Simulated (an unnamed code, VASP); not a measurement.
LaTl3: VASP beside the unnamed code

```
CELL_PARAMETERS angstrom
4.76679 0.00000 0.00000
0.00000 4.76679 0.00000
0.00000 0.00000 4.76679
ATOMIC_POSITIONS crystal
La 0.00000 0.00000 0.00000
Tl 0.00000 0.50000 0.50000
Tl 0.50000 0.00000 0.50000
Tl 0.50000 0.50000 0.00000
```

Change from the starting cell: volume scaled by 0.98.

Alike in both runs: task single point; functional PBEsol; k mesh 8 × 8 × 8; occupations fermi-dirac, width 0.05 eV; no spin polarisation.

|  | VASP | unnamed code |
| --- | --- | --- |
| version | VASP 6.6.1 | unnamed code |
| potentials or method | VASP PAW PBE potentials, release 64 (La, Tl_d), cutoff 520 eV | all-electron LAPW, scalar-relativistic |

|  | VASP | unnamed code | unnamed code less VASP |
| --- | --- | --- | --- |
| pressure (GPa) | 0.9 | 1.0 | +0.11 |

VASP's potentials were made for PBE, not for PBEsol. The unnamed code ran all-electron here, and VASP with PAW potentials.

Neither program's run includes spin-orbit coupling.

Time and hardware:

- unnamed code: 72 s of wall time on 1 thread of an Arm Neoverse V2, started by `dft run input.yaml --threads 1 --pin off --max-ram 4096MiB --backend cpu --events-out ev --progress --plain --runs-dir out`.

Each run was timed once on a host shared with other jobs, which can slow it. A time includes anything else that the run computed. The unnamed code was a development build. These times show the scale of the cost.
